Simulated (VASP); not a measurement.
# AlN (P6_3mc) in VASP: notebook, part 2 of 2

VASP 6.6.1. The steps go on from the part before.

## 3. G0W0 quasiparticle levels, PBEsol

File POSCAR:

```
AlN
1.0
    3.1066937622      0.0000000000      0.0000000000
   -1.5533468811      2.6904757198      0.0000000000
    0.0000000000      0.0000000000      4.9785915530
Al N
2 2
Direct
    0.3333333333      0.6666666667     -0.0032954729
    0.6666666667      0.3333333333      0.4967045271
    0.3333333333      0.6666666667      0.3782954729
    0.6666666667      0.3333333333      0.8782954729
```

File INCAR.step1:

```
SYSTEM = AlN
PREC = Accurate ; ENCUT = 500
EDIFF = 1E-8 ; ISMEAR = 0
SIGMA = 0.01 ; LREAL = .FALSE.
LASPH = .TRUE. ; NELM = 80
ALGO = Normal ; LWAVE = .TRUE.
LCHARG = .FALSE. ; GGA = PS
```

File INCAR.step2:

```
SYSTEM = AlN
PREC = Accurate ; ENCUT = 500
EDIFF = 1E-8 ; ISMEAR = 0
SIGMA = 0.01 ; LREAL = .FALSE.
LASPH = .TRUE. ; NELM = 1
ALGO = Exact ; LWAVE = .TRUE.
LCHARG = .FALSE. ; GGA = PS
NBANDS = 38 ; LOPTICS = .TRUE.
ISTART = 1
```

File INCAR.step3:

```
SYSTEM = AlN
PREC = Accurate ; ENCUT = 500
EDIFF = 1E-8 ; ISMEAR = 0
SIGMA = 0.01 ; LREAL = .FALSE.
LASPH = .TRUE. ; ALGO = EVGW0
LWAVE = .FALSE. ; LCHARG = .FALSE.
GGA = PS ; NELMGW = 1
NBANDS = 38 ; ENCUTGW = 60
NOMEGA = 48 ; PRECFOCK = Fast
ISTART = 1 ; NBANDSGW = 16
```

File KPOINTS:

```
Automatic mesh
0
G
  6 6 2
  0 0 0
```

Potentials or basis: VASP PAW PBE potentials, release 64 (Al_GW, N_GW).

Started as:

```
$ cat potpaw_PBE.64/Al_GW/POTCAR potpaw_PBE.64/N_GW/POTCAR > POTCAR
$ cp INCAR.step1 INCAR
$ mpirun -np 1 vasp_std > vasp.out
$ cp INCAR.step2 INCAR
$ mpirun -np 1 vasp_std > vasp.out
$ cp INCAR.step3 INCAR
$ mpirun -np 1 vasp_std > vasp.out
```

OUTCAR:

```text
SYSTEM = AlN
   PREC = Accurate
   ENCUT = 500
   EDIFF = 1E-8
   ISMEAR = 0
   LREAL = .FALSE.
   LASPH = .TRUE.
   GGA = PS
   NELMGW = 1
   ENCUTGW = 60
   PRECFOCK = Fast
   ISTART = 1

 ion  position               nearest neighbor table
   1  0.333  0.667  0.997-   4 1.89   4 1.89   4 1.89   3 1.90
   2  0.667  0.333  0.497-   3 1.89   3 1.89   3 1.89   4 1.90
   3  0.333  0.667  0.378-   2 1.89   2 1.89   2 1.89   1 1.90
   4  0.667  0.333  0.878-   1 1.89   1 1.89   1 1.89   2 1.90

  LATTYP: Found a hexagonal cell.
 ALAT       =     3.1066937622
 C/A-ratio  =     1.6025369522

  Lattice vectors:

 A1 = (   3.1066937622,   0.0000000000,   0.0000000000)
 A2 = (  -1.5533468811,   2.6904757198,   0.0000000000)
 A3 = (   0.0000000000,   0.0000000000,   4.9785915530)

Analysis of symmetry for initial positions (statically):
=====================================================================
 Subroutine PRICEL returns:
 Original cell was already a primitive cell.

 Routine SETGRP: Setting up the symmetry group for a
 hexagonal supercell.
[... 141 lines left out ...]
   PRECFOCK=fast      Normal, Fast or Accurate (Low or Medium for compatibility)
   ENCUT4O =  -1.0   cutoff for four orbital integrals eV
   NKREDX  =     1    reduce k-point grid by
   NKREDY  =     1    reduce k-point grid by
   NKREDZ  =     1    reduce k-point grid by
   AEXX    =    1.0000 exact exchange contribution
   HFSCREEN=    0.0000 screening length (either q_TF or 0.3 A-1)
   HFSCREENC=   0.0000 screening length for correlation (either q_TF or 0.3 A-1)
   ENCUTFOCK=  -1.0 apply spherical cutoff to Coloumb kernel
   IVDW    =     0    specifies the selected vdW correction
   LEPSILON=     F    determine dielectric tensor
   LRPA    =     F    only Hartree local field effects (RPA)
   LRPAFORCE           =     F    calculate RPA forces
   ENCUTGW             =  60.0    cutoff for response function in eV
   ENCUTGWSOFT         =  48.0    soft cutoff for Coulomb kernel in GW response function in eV
   ENCUTLF             =  -1.0    cutoff for local field effects
   NELMGW              =     1    number of iterations in solving QP/BSE equation
   NELMHF              =     1    number of iterations in the inner HF iteration
   NKREDLFX            =     1    NKREDLFY  =   1   NKREDLFZ  =   1
 non-spin polarized calculation
 Gauss-broadening in eV      SIGMA  =   0.01
  energy-cutoff  :      500.00
  volume of cell :       41.61
 maximum number of plane-waves:      1087
 NGX is ok and might be reduce to    24
  NGX = 14; NGY = 14; NGZ = 24
   NGX = 11   NGY = 11   NGZ = 19
 maximum number of plane-waves:        48
 NGX is ok and might be reduce to    10

 QP shifts <psi_nk| G(iteration)W_0 |psi_nk>: iteration 1
 for sc-GW calculations column KS-energies equals QP-energies in previous step
 and V_xc(KS)=  KS-energies - (<T + V_ion + V_H > + <T+V_H+V_ion>^1  + <V_x>^1)

 k-point   1 :       0.0000    0.0000    0.0000
  band No.  KS-energies  QP-energies   sigma(KS)   V_xc(KS)     V^pw_x(r,r')   Z            occupation Imag(sigma)

      1     -10.1231     -11.3985     -16.4502     -14.7008     -24.6902       0.7290       2.0000       1.3601
      2      -7.9304      -9.0766     -17.7961     -16.1994     -25.7866       0.7178       2.0000       0.9949
      3      -1.0108      -1.8464     -13.8486     -12.7011     -18.4881       0.7282       2.0000       0.2439
      4       4.2047       3.8578     -16.6970     -16.2536     -20.5417       0.7824       2.0000       0.1102
      5       4.2047       3.8578     -16.6970     -16.2536     -20.5417       0.7824       2.0000       0.1102
      6       4.8590       4.6381     -16.9827     -16.7024     -20.7282       0.7881       2.0000       0.1036
[... 255 lines left out ...]
      2      -7.5192      -8.6523     -18.1182     -16.5486     -26.0608       0.7219       2.0000       0.9374
      3       0.1834      -0.5860     -14.5241     -13.4910     -18.9274       0.7448       2.0000       0.1902
      4       0.1834      -0.5860     -14.5241     -13.4910     -18.9274       0.7448       2.0000       0.1902
      5       1.1361       0.3747     -14.4523     -13.4528     -18.4893       0.7618       2.0000       0.1553
      6       1.1361       0.3747     -14.4523     -13.4528     -18.4893       0.7618       2.0000       0.1553
[... 8 lines left out ...]
     15      18.7768      20.3632      -8.4005     -10.3786      -3.9387       0.8019       0.0000      -0.1980
     16      18.7768      20.3632      -8.4005     -10.3786      -3.9387       0.8019       0.0000      -0.1980
```

OUTCAR.step2:

```text
SYSTEM = AlN
   PREC = Accurate
   ENCUT = 500
   EDIFF = 1E-8
[... 877 lines left out ...]
  --------------------------------------------------------------------------------------------------------------
     0.00000     4.70683     4.70683     4.87851    -0.00000    -0.00000    -0.00000
     0.67581     4.73161     4.73161     4.90692    -0.00000    -0.00000    -0.00000
     1.35161     4.80979     4.80979     4.99705    -0.00000    -0.00000    -0.00000
     2.02742     4.95194     4.95194     5.16315    -0.00000    -0.00000    -0.00000
     2.70323     5.18347     5.18347     5.44164    -0.00000    -0.00000    -0.00000
     3.37903     5.57386     5.57386     5.94877    -0.00000    -0.00000    -0.00000
[... 92 lines left out ...]
    66.22908     0.89258     0.89258     0.89361     0.00000     0.00000     0.00000
    66.90488     0.89498     0.89498     0.89598     0.00000     0.00000     0.00000
```

Run time: 4.6 min. Hardware: 1 thread of Intel Xeon 8259CL, shared host; peak memory 0.52 GiB.

What came out:

* Band gap on the k mesh, mean-field level: 4.16 eV, direct
* Quasiparticle gap: 5.48 eV
* Least direct quasiparticle gap: 5.48 eV

Caveat: the k points lie up to 0.63 Å⁻¹ apart; bands, screening cutoff and mesh are small and nothing is extrapolated, so the quasiparticle values aren't converged.

## 4. G0W0 quasiparticle levels, LDA

POSCAR is that of step 3.

File INCAR.step1:

```
ALGO = Normal
EDIFF = 1E-8
ENCUT = 500
GGA = CA
ISMEAR = 0
LASPH = True
LCHARG = False
LREAL = False
LWAVE = True
NELM = 80
PREC = Accurate
SIGMA = 0.01
```

File INCAR.step2:

```
ALGO = Exact
EDIFF = 1E-8
ENCUT = 500
GGA = CA
ISMEAR = 0
ISTART = 1
LASPH = True
LCHARG = False
LOPTICS = True
LREAL = False
LWAVE = True
NBANDS = 117
NELM = 1
PREC = Accurate
SIGMA = 0.01
```

File INCAR.step3:

```
ALGO = EVGW0
EDIFF = 1E-8
ENCUT = 500
ENCUTGW = 60
GGA = CA
ISMEAR = 0
ISTART = 1
LASPH = True
LCHARG = False
LREAL = False
LWAVE = False
NBANDS = 117
NBANDSGW = 16
NELMGW = 1
NOMEGA = 48
PREC = Accurate
PRECFOCK = Fast
SIGMA = 0.01
```

File KPOINTS:

```
k-points
0
Gamma
  6 6 2
```

Potentials or basis: VASP PAW LDA potentials, release 64 (Al_GW, N_GW).

Started as:

```
$ cat potpaw_LDA.64/Al_GW/POTCAR potpaw_LDA.64/N_GW/POTCAR > POTCAR
$ cp INCAR.step1 INCAR
$ mpirun -np 1 vasp_std > vasp.out
$ cp INCAR.step2 INCAR
$ mpirun -np 1 vasp_std > vasp.out
$ cp INCAR.step3 INCAR
$ mpirun -np 1 vasp_std > vasp.out
```

OUTCAR:

```text
EDIFF = 1E-8
   ENCUT = 500
   ENCUTGW = 60
   GGA = CA
   ISMEAR = 0
   ISTART = 1
   LASPH = True
   LREAL = False
   NELMGW = 1
   PREC = Accurate
   PRECFOCK = Fast

 ion  position               nearest neighbor table
   1  0.333  0.667  0.997-   4 1.89   4 1.89   4 1.89   3 1.90
   2  0.667  0.333  0.497-   3 1.89   3 1.89   3 1.89   4 1.90
   3  0.333  0.667  0.378-   2 1.89   2 1.89   2 1.89   1 1.90
   4  0.667  0.333  0.878-   1 1.89   1 1.89   1 1.89   2 1.90

  LATTYP: Found a hexagonal cell.
 ALAT       =     3.1066937622
 C/A-ratio  =     1.6025369522

  Lattice vectors:

 A1 = (   3.1066937622,   0.0000000000,   0.0000000000)
 A2 = (  -1.5533468811,   2.6904757198,   0.0000000000)
 A3 = (   0.0000000000,   0.0000000000,   4.9785915530)

Analysis of symmetry for initial positions (statically):
=====================================================================
 Subroutine PRICEL returns:
 Original cell was already a primitive cell.

 Routine SETGRP: Setting up the symmetry group for a
[... 142 lines left out ...]
   PRECFOCK=fast      Normal, Fast or Accurate (Low or Medium for compatibility)
   ENCUT4O =  -1.0   cutoff for four orbital integrals eV
   NKREDX  =     1    reduce k-point grid by
   NKREDY  =     1    reduce k-point grid by
   NKREDZ  =     1    reduce k-point grid by
   AEXX    =    1.0000 exact exchange contribution
   HFSCREEN=    0.0000 screening length (either q_TF or 0.3 A-1)
   HFSCREENC=   0.0000 screening length for correlation (either q_TF or 0.3 A-1)
   ENCUTFOCK=  -1.0 apply spherical cutoff to Coloumb kernel
   IVDW    =     0    specifies the selected vdW correction
   LEPSILON=     F    determine dielectric tensor
   LRPA    =     F    only Hartree local field effects (RPA)
   LRPAFORCE           =     F    calculate RPA forces
   ENCUTGW             =  60.0    cutoff for response function in eV
   ENCUTGWSOFT         =  48.0    soft cutoff for Coulomb kernel in GW response function in eV
   ENCUTLF             =  -1.0    cutoff for local field effects
   NELMGW              =     1    number of iterations in solving QP/BSE equation
   NELMHF              =     1    number of iterations in the inner HF iteration
   NKREDLFX            =     1    NKREDLFY  =   1   NKREDLFZ  =   1
 non-spin polarized calculation
 Gauss-broadening in eV      SIGMA  =   0.01
  energy-cutoff  :      500.00
  volume of cell :       41.61
 maximum number of plane-waves:      1087
 NGX is ok and might be reduce to    24
  NGX = 14; NGY = 14; NGZ = 24
   NGX = 11   NGY = 11   NGZ = 19
 maximum number of plane-waves:        48
 NGX is ok and might be reduce to    10

 QP shifts <psi_nk| G(iteration)W_0 |psi_nk>: iteration 1
 for sc-GW calculations column KS-energies equals QP-energies in previous step
 and V_xc(KS)=  KS-energies - (<T + V_ion + V_H > + <T+V_H+V_ion>^1  + <V_x>^1)

 k-point   1 :       0.0000    0.0000    0.0000
  band No.  KS-energies  QP-energies   sigma(KS)   V_xc(KS)     V^pw_x(r,r')   Z            occupation Imag(sigma)

      1     -10.0043     -11.3278     -16.4997     -14.6847     -24.5826       0.7292       2.0000       1.2125
      2      -7.7765      -9.0096     -17.8725     -16.1603     -25.6881       0.7202       2.0000       0.8793
      3      -1.0214      -1.8930     -14.0859     -12.8875     -18.4895       0.7273       2.0000       0.2202
      4       4.1832       3.7545     -17.0123     -16.4630     -20.5420       0.7804       2.0000       0.0998
      5       4.1832       3.7545     -17.0123     -16.4630     -20.5420       0.7804       2.0000       0.0998
      6       4.8385       4.5272     -17.3142     -16.9175     -20.7360       0.7848       2.0000       0.0929
[... 255 lines left out ...]
      2      -7.3549      -8.5811     -18.2006     -16.5077     -25.9696       0.7243       2.0000       0.8257
      3       0.1562      -0.6491     -14.7669     -13.6838     -18.9225       0.7436       2.0000       0.1718
      4       0.1562      -0.6491     -14.7669     -13.6838     -18.9225       0.7436       2.0000       0.1718
      5       1.1259       0.3069     -14.7209     -13.6455     -18.4920       0.7616       2.0000       0.1373
      6       1.1259       0.3069     -14.7209     -13.6455     -18.4920       0.7616       2.0000       0.1373
[... 8 lines left out ...]
     15      18.7276      19.9704      -9.0366     -10.5958      -3.9268       0.7971       0.0000      -0.1886
     16      18.7276      19.9704      -9.0366     -10.5958      -3.9268       0.7971       0.0000      -0.1886
```

Run time: 3.5 min. Hardware: 1 thread of Intel Xeon Platinum 8559C (Emerald Rapids), shared host; peak memory 0.53 GiB.

What came out:

```yaml
Band_gap_on_the_k_mesh_mean-field_level: 4.26 eV, direct
Quasiparticle_gap: 5.44 eV
Least_direct_quasiparticle_gap: 5.44 eV
```

Caveat: the k points lie up to 0.63 Å⁻¹ apart; bands, screening cutoff and mesh are small and nothing is extrapolated, so the quasiparticle values aren't converged.
